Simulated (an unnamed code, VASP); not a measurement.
## One calculation of TiH3Br, two programs

```
Ti H Br
1.0
     3.33104    0.00000    0.00000
     0.00000    3.33104    0.00000
     0.00000    0.00000    5.74910
Ti H Br
1 3 1
Direct
  0.50000 0.50000 0.71787
  0.00000 0.50000 0.55120
  0.50000 0.00000 0.55120
  0.50000 0.50000 0.00901
  0.00000 0.00000 0.94332
```

Change from the starting cell: species swapped into the PrBPt3 type (P4mm, No. 99).

Alike in both runs: functional PBE; k mesh 8 × 8 × 6; occupations gaussian, width 0.02 eV; no spin polarisation.

The unnamed code relaxed the structure, and its values are those at the end. VASP's run is a single point on that final structure, the one shown.

```csv
,VASP,unnamed code
version,VASP 6.6.1,unnamed code
potentials or method,"VASP PAW PBE potentials, release 64 (Ti_sv, H, Br)","scalar-relativistic, plane waves, PAW"
plane-wave cutoff (eV),520,420
valence electrons in the cell,22,22
```

The unnamed code gave:

```
gap on the k mesh at the Fermi level (eV) : 1.62
least direct gap on the mesh (eV)         : 1.68
pressure (GPa)                            : 0.0
rms of the force components (eV/Å)        : 0.001
```

Task: Which values does VASP return?

Result: gap on the k mesh at the Fermi level (eV): 1.61; least direct gap on the mesh (eV): 1.68; pressure (GPa): 0.0; rms of the force components (eV/Å): 0.004.

Cost of the runs:

- unnamed code: 61 s of wall time on 1 thread of an Intel Xeon Platinum 8488C (Sapphire Rapids), started by `dft run input.yaml --threads 1 --pin off --max-ram 2560MiB --backend cpu --events-out ev --progress --plain --runs-dir out`.

Each time is that of a single run on a shared host, so it is rough. The unnamed code's time covers its whole relaxation, of 11 steps. The unnamed code was a development build.
